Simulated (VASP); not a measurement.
A run of VASP 6.6.1 is set up as follows.

The input INCAR:

```
SYSTEM = SrAl2O2
ALGO = Normal ; EDIFF = 1E-6
ENCUT = 520 ; GGA = PE
ISIF = 2 ; ISMEAR = 0
LASPH = .TRUE. ; LCHARG = .FALSE.
LREAL = .FALSE. ; LWAVE = .FALSE.
NBANDS = 22 ; NELM = 60
PREC = Accurate ; SIGMA = 0.1
```

KPOINTS

```
k-points
0
G
  6 6 4
  0 0 0
```

POSCAR

```
SrAl2O2
1.0
    3.0708876433      0.0000000000      0.0000000000
   -1.5354438217      2.6594667113      0.0000000000
    0.0000000000      0.0000000000      8.2728451208
Sr Al O
1 2 2
Direct
    0.0000000000      0.0000000000      0.0000000000
    0.3333333333      0.6666666667      0.6301259207
    0.6666666667      0.3333333333      0.3698740793
    0.3333333333      0.6666666667      0.2405586759
    0.6666666667      0.3333333333      0.7594413241
```

Potentials or basis: VASP PAW PBE potentials, release 64 (Sr_sv, Al, O).

The run is started by

```sh
$ cat potpaw_PBE.64/Sr_sv/POTCAR potpaw_PBE.64/Al/POTCAR potpaw_PBE.64/O/POTCAR > POTCAR
$ mpirun -np 1 vasp_std > vasp.out
```

(1) Estimate the largest force.

(2) What does it give for the band gap on the k mesh?

Results:

(1) 0.018 eV/Å.

(2) zero (bands 14 and 15 overlap by 2.28 eV).

Caveat: the k points lie up to 0.39 Å⁻¹ apart, too coarse for converged energies and pressures of a metal.

Run time: the PBE single point behind this (5 atoms in its input) took 64 s of wall time on one MPI rank of Intel Xeon 8259CL. The host was shared, so the time is rough.
